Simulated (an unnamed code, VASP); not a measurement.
Two plane-wave programs on K4Sn

File INCAR:

```
SYSTEM = K4Sn
  ALGO = Normal
  EDIFF = 1E-6
  EDIFFG = -0.04
  ENCUT = 600
  GGA = PE
  IBRION = 2
  ISIF = 3
  ISMEAR = 0
  LASPH = .TRUE.
  LCHARG = .FALSE.
  LREAL = .FALSE.
  LWAVE = .FALSE.
  NELM = 80
  NSW = 90
  PREC = Accurate
  SIGMA = 0.1
```

File KPOINTS:

```
k-points
0
G
  4 4 4
  0 0 0
```

File POSCAR:

```
K4Sn
1.0
   -3.4542582500      3.4542582500      3.4542582500
    3.4542582500     -3.4542582500      3.4542582500
    3.4542582500      3.4542582500     -3.4542582500
K Sn
4 1
Direct
    0.5618423900      0.5618423900      0.5618423900
    0.4381576100      0.0000000000      0.0000000000
    0.0000000000      0.0000000000      0.4381576100
    0.0000000000      0.4381576100      0.0000000000
    0.0000000000      0.0000000000      0.0000000000
```

Input for the unnamed code:

```yaml
crystal:
  lattice:
    - [-3.45425825, 3.45425825, 3.45425825]
    - [3.45425825, -3.45425825, 3.45425825]
    - [3.45425825, 3.45425825, -3.45425825]
  atoms:
    - { symbol: K, position: [0.56184239, 0.56184239, 0.56184239] }
    - { symbol: K, position: [0.43815761, 0.0, 0.0] }
    - { symbol: K, position: [0.0, 0.0, 0.43815761] }
    - { symbol: K, position: [0.0, 0.43815761, 0.0] }
    - { symbol: Sn, position: [0.0, 0.0, 0.0] }
basis:
  ecutwfc: 420
kpoints:
  mp_grid: { grid: [4, 4, 4] }
hamiltonian:
  xc: pbe
scf:
  occupations: { method: gaussian, width: 0.1 }
  lower_state_search: "off"
output:
  forces: true
  stress: true
  eigenvalues: true
relax:
  adjacent_minimum: "off"
  f_tol: 0.04
  max_steps: 70
  cell: { stress_tol: 0.4 }
```

Alike in both runs: task relaxation of cell and atoms; functional PBE; k mesh 4 × 4 × 4; occupations gaussian, width 0.1 eV; no spin polarisation.

|  | VASP | unnamed code |
| --- | --- | --- |
| version | VASP 6.6.1 | unnamed code |
| potentials or method | VASP PAW PBE potentials, release 64 (K_sv, Sn_d), cutoff 600 eV | scalar-relativistic, plane waves, PAW |
| valence electrons in the cell | 50 | 50 |

The unnamed code gave:

```
gap on the k mesh at the Fermi level, each at its own relaxed structure (eV) : none
relaxed volume (Å³/atom)                                                     : 58.76
relaxed cell length with the largest relative difference (Å)                 : 7.254
```

Q: Estimate VASP's values.

A: gap on the k mesh at the Fermi level, each at its own relaxed structure (eV): none; relaxed volume (Å³/atom): 61.60; relaxed cell length with the largest relative difference (Å): 7.369.

A gap of «none» marks a metal or a gap that the smearing closes.

Noted on VASP's run: the volume moved by over 15 %.

Time and hardware:

- unnamed code: 36 s of wall time on 1 thread of an Intel Xeon at 2.7 GHz, started by `dft run input.yaml --threads 1 --pin off --max-ram 2560MiB --backend cpu --events-out ev --progress --plain --runs-dir out`.

Each time is that of a single run on a host shared with other jobs, which can slow it. The unnamed code's time covers its whole relaxation, of 8 steps. The unnamed code was a development build.
